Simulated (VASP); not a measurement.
# AlNi: single point with PBE

AlNi:

```xyz
2
Lattice="1.8179 -1.8179 0.0000 2.2673 2.2673 0.0000 0.0000 0.0000 2.9004" Properties=species:S:1:pos:R:3 pbc="T T T"
Al    0.0000    0.0000    0.0000
Ni    2.0426    0.2247    1.4502
```

This cell differs from its parent crystal: normal strain along x -0.1100, normal strain along y +0.1100.

```
Program             : VASP 6.6.1
Task                : single point
Functional          : PBE
Potentials or basis : VASP PAW PBE potentials, release 64 (Al, Ni)
Cutoff              : 520 eV
k mesh              : 16 × 16 × 16
Occupations         : gaussian, width 0.15 eV
Spin                : no spin polarisation
```

The pressure is 4.4 GPa and the band gap on the k mesh is zero (an odd number of electrons rules out a gap without spin polarisation).

Stress tensor (GPa, compression positive):
```
  7.81 -11.04   0.00
-11.04   7.82   0.00
  0.00   0.00  -2.29
```

Levels at points of the mesh, in eV from the Fermi level:
```
           k point  band 4  band 5  band 6  band 7  band 8  band 9  band 10  band 11
(0.00, 0.00, 0.00)   -1.85   -1.45   -1.26    2.05    5.19    6.49     8.19    10.07
(0.50, 0.00, 0.00)   -2.57   -2.36   -1.63    0.11    7.35    8.18     9.36    10.23
(0.00, 0.50, 0.00)   -2.33   -1.69   -1.45   -1.23    7.98    9.35     9.54    13.78
(0.50, 0.50, 0.00)   -2.28   -2.16   -2.00   -1.28    2.03    2.45    12.36    13.85
(0.00, 0.00, 0.50)   -2.89   -1.67   -1.38   -0.72    6.72    7.03     8.04    12.13
(0.50, 0.00, 0.50)   -2.45   -2.39   -1.77   -0.86    2.53    3.37    10.21    12.51
(0.00, 0.50, 0.50)   -3.36   -1.63   -1.60   -1.39    0.52    1.42    15.70    15.99
(0.50, 0.50, 0.50)   -1.27   -0.81    1.91    2.20    2.37    3.21     3.87     4.49
```

Wall time 8.2 min on 1 thread of Oxide Virtual Turin-like Processor, on a shared host, peak memory 0.44 GiB.

Caveat: the cell differs from its parent crystal (normal strain along x -0.1100, normal strain along y +0.1100); the stress differs along the axes, from -2 to 8 GPa. Spin polarisation is off, so any magnetic state and its effect on volume and gap are missing.
